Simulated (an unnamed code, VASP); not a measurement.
# Two plane-wave programs on GeCN2

```
Ge N C
1.0
     1.79379    1.03565    4.92196
    -1.79379    1.03565    4.92196
     0.00000   -2.07129    4.92196
Ge N C
1 2 1
Cartesian
  0.0000 0.0000 0.0000
  0.0000 0.0000 8.6219
  0.0000 0.0000 6.1440
  0.0000 0.0000 7.3829
```

Alike in both runs: functional PBE0; k mesh 6 × 6 × 6; no spin polarisation.

|  | VASP | unnamed code |
| --- | --- | --- |
| version | VASP 6.6.1 | unnamed code |
| potentials or method | VASP PAW PBE potentials, release 64 (Ge_d, N, C) | unnamed-code PAW |
| plane-wave cutoff (eV) | 520 | 420 |
| occupations | gaussian, width 0.01 eV | fixed |
| valence electrons in the cell | 28 | 28 |
| task | single point | band structure |

```csv
,VASP,unnamed code,unnamed code less VASP
gap on the k mesh at the Fermi level (eV),2.35,2.34,-0.008
least direct gap on the mesh (eV),3.44,3.43,-0.009
pressure (GPa),-3.1,-3.5,-0.37
"traceless stress, the component that is largest in VASP (GPa)",-4.70,-5.61,-0.918
rms of the force components (eV/Å),0.337,0.410,+0.0733
```

Atom by atom the forces differ by 0.073 eV/Å (rms over components).

Run times:

|  | VASP | unnamed code |
| --- | --- | --- |
| wall time | not given | 46 s |
| run on | 4 cores (one MPI rank each) | 2 threads |
| processor | Intel Xeon 6975P-C (Granite Rapids) | AMD EPYC 7R13 (Zen 3) |
| GPUs | none | 1 NVIDIA H100 GPU |
| launch command | `mpirun -np 4 vasp_std > vasp.out` | not recorded |

Each time is that of a single run on a shared host, so it is rough. A run may also have computed things that aren't shown. The unnamed code was a development build.
